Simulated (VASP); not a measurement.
Wanted: the native input for a VASP 6.6.1 run.

```
Task                   : single point
Functional             : PBEsol
Potentials or basis    : VASP PAW PBE potentials, release 64 (Mg, S)
Cutoff                 : 600 eV
k mesh                 : 6 × 6 × 6
Occupations            : gaussian, width 0.02 eV
Spin                   : no spin polarisation
Dipole correction      : no
Further INCAR settings : ALGO = Normal; EDIFF = 1e-06; NBANDS = 11
```

The structure of MgS lies in POSCAR:

```
MgS
1.0
   -0.0210323344      2.5758141067      2.5758141067
    2.5758141067     -0.0210323344      2.5758141067
    2.5758141067      2.5758141067     -0.0210323344
Mg S
1 1
Direct
    0.0000000000      0.0000000000      0.0000000000
    0.5000000000      0.5000000000      0.5000000000
```

This cell differs from its parent crystal: strained cell.

One way to write it, as run:

INCAR

```
PREC = Accurate
ENCUT = 600
EDIFF = 1E-6
ISMEAR = 0
SIGMA = 0.02
LREAL = F
LASPH = T
NELM = 120
ALGO = Normal
ISIF = 2
LWAVE = F
LCHARG = F
GGA = PS
NBANDS = 11
GGA_COMPAT = F
```

KPOINTS

```
Automatic mesh
0
Gamma
  6 6 6
```

Potentials or basis: VASP PAW PBE potentials, release 64 (Mg, S).

Command:

```console
$ cat potpaw_PBE.64/Mg/POTCAR potpaw_PBE.64/S/POTCAR > POTCAR
$ mpirun -np 1 vasp_std > vasp.out
```

Results of the run:

| Item | Value |
| --- | --- |
| Pressure | 0.3 GPa |
| Band gap on the k mesh | 2.66 eV (least direct gap 3.65 eV) |

Caveat: the cell differs from its parent crystal (strained cell); the PAW data sets were made with another functional, which shifts forces and pressure a little.

Wall time 15 s on 1 thread of Intel Xeon 8481C (shared host), peak memory 0.17 GiB.
